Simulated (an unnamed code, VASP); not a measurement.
**TiAl2: VASP beside the unnamed code**

```
Ti Al
1.0
     1.97955   -6.04720    0.00000
     1.97955    6.04720    0.00000
     0.00000    0.00000    4.03150
Ti Al
2 4
Direct
  0.64900 0.35100 0.00000
  0.35100 0.64900 0.00000
  0.00000 0.00000 0.00000
  0.82400 0.17600 0.50000
  0.17600 0.82400 0.50000
  0.50000 0.50000 0.50000
```

Alike in both runs: task single point; functional r2SCAN; k mesh 10 × 10 × 10; occupations fermi-dirac, width 0.5 eV; no spin polarisation.

|  | VASP | unnamed code |
| --- | --- | --- |
| version | VASP 6.6.1 | unnamed code |
| potentials or method | VASP PAW PBE potentials, release 64 (Ti_sv, Al) | scalar-relativistic, plane waves, PAW |
| plane-wave cutoff (eV) | 520 | 500 |
| valence electrons in the cell | 36 | 36 |

The unnamed code gave:

- gap on the k mesh at the Fermi level (eV): none
- pressure (GPa): 0.6
- traceless stress, the component that is largest in VASP (GPa): -1.81
- rms of the force components (eV/Å): 0.317

Question: What did VASP give for the same quantities?

Answer: gap on the k mesh at the Fermi level (eV): none; pressure (GPa): 0.6; traceless stress, the component that is largest in VASP (GPa): -1.80; rms of the force components (eV/Å): 0.319.

VASP's potentials were made for PBE, not for r2SCAN. Atom by atom the forces differ by 0.002 eV/Å (rms over components). A gap of «none» marks a metal or a gap that the smearing closes.

Cost of the runs:

- unnamed code: 114 s of wall time on 1 thread of an AMD EPYC 7R43 (Zen 3), started by `dft run input.yaml --threads 1 --pin off --max-ram 2560MiB --backend cpu --events-out ev --progress --plain --runs-dir out`.

Each run was timed once on a shared host, so it is rough. A time includes anything else that the run computed. The unnamed code was a development build.
